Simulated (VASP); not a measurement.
Input of a VASP 6.6.1 run:

Contents of INCAR:

```
SYSTEM = InBAs2
PREC = Accurate
ENCUT = 500
EDIFF = 1E-6
ISMEAR = 1
SIGMA = 0.5
LREAL = .FALSE.
LASPH = .TRUE.
NELM = 120
ALGO = Normal
ISIF = 2
LWAVE = .FALSE.
LCHARG = .TRUE.
GGA = PE
LELF = .TRUE.
LVHAR = .TRUE.
NBANDS = 21
GGA_COMPAT = .FALSE.
```

KPOINTS

```
regular mesh
0
G
  6 6 6
  0 0 0
```

POSCAR

```
InBAs2
1.0
    1.9197490163      1.1083676113      6.5148405765
   -1.9197490163      1.1083676113      6.5148405765
    0.0000000000     -2.2167352227      6.5148405765
B In As
1 1 2
Direct
    0.9973607709     -0.0026392291     -0.0026392291
    0.4969941670      0.4969941670      0.4969941670
    0.3630219061      0.3630219061      0.3630219061
    0.8926231560      0.8926231560      0.8926231560
```

Potentials or basis: VASP PAW PBE potentials, release 64 (B, In_d, As).

The run is started by

```console
$ cat potpaw_PBE.64/B/POTCAR potpaw_PBE.64/In_d/POTCAR potpaw_PBE.64/As/POTCAR > POTCAR
$ mpirun -np 1 vasp_std > vasp.out
```

Q: Predict the pressure.

A: 2.2 GPa.

Q: Predict the band gap on the k mesh.

A: Zero (bands 13 and 14 overlap by 0.40 eV).

Q: Predict the largest force.

A: 0.202 eV/Å.

Stress tensor (GPa, compression positive):
```
1.97 0.00 0.00
0.00 1.97 0.00
0.00 0.00 2.71
```

Caveat: semilocal functionals underestimate gaps, and a narrow one can read as zero; spin-orbit coupling is left out, which moves the levels of the heavy elements.

Run time: the PBE single point behind this (4 atoms in its input) took 2.6 min (wall time) on one MPI rank of Intel Xeon 8481C. The host was shared with other jobs, which can slow a run.
